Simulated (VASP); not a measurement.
A run of VASP 6.6.1 is set up as follows.

Contents of INCAR:

```
SYSTEM = BAs
ALGO     = Normal         ! electronic algorithm
DIPOL    = 0.5 0.5 0.655
EDIFF    = 1E-6           ! SCF threshold, eV
ENCUT    = 420            ! plane-wave cutoff, eV
GGA      = PE             ! functional
GGA_COMPAT= .False.      
IDIPOL   = 3            
ISIF     = 2              ! what is computed and relaxed
ISMEAR   = 0              ! smearing method
IVDW     = 13             ! dispersion correction
LASPH    = .True.         ! aspherical terms in the spheres
LCHARG   = .True.         ! write CHGCAR
LDIPOL   = .True.       
LELF     = .True.         ! ELF
LREAL    = .False.        ! projectors in reciprocal space
LVACPOTAV= .True.       
LVHAR    = .True.       
LWAVE    = .False.        ! write WAVECAR
NBANDS   = 26             ! bands
NELM     = 120            ! most SCF steps
NELMDL   = -8           
PREC     = Accurate       ! precision mode
SIGMA    = 0.04           ! smearing width, eV
```

File KPOINTS:

```
k-points
0
Gamma
  6 6 1
  0 0 0
```

POSCAR

```
BAs
1.0
    0.0000000292      6.6322855183      0.0000000000
   -5.7437277586     -3.3161427338      0.0000000000
    0.0000000000      0.0000000000     21.3600000000
B As
4 4
Direct
    0.1666666667      0.3333333333      0.6552802005
    0.1666600233      0.8331641786      0.6552779173
    0.6666093748      0.3332235025      0.6555496693
    0.6664980921      0.8331707912      0.6552787144
    0.3334147442      0.1662886302      0.6542504554
    0.3332739131      0.6665535124      0.6545243421
    0.8335410736      0.1669644651      0.6542250190
    0.8328705660      0.6664186100      0.6542222567
```

Potentials or basis: VASP PAW PBE potentials, release 64 (B, As).

The run is started by

```bash
$ cat potpaw_PBE.64/B/POTCAR potpaw_PBE.64/As/POTCAR > POTCAR
$ mpirun -np 1 vasp_std > vasp.out
```

Problem. Predict the band gap on the k mesh.

Solution. 0.70 eV.

Problem. Predict the largest force.

Solution. 0.071 eV/Å.

Forces in eV/Å, atoms in the order of the input:
```
B    0.026  0.051 -0.016
B    0.031 -0.048 -0.016
B    0.000  0.000 -0.033
B   -0.057 -0.003 -0.016
As  -0.037 -0.057  0.021
As   0.000  0.000  0.017
As   0.068 -0.003  0.021
As  -0.030  0.060  0.021
```

Caveat: semilocal functionals underestimate gaps, and a narrow one can read as zero.

Cost: the PBE+D4 single point behind this (8 atoms in its input) took 16 min of wall time on one MPI rank of AMD EPYC 9755. The host was shared with other jobs, which can slow a run.
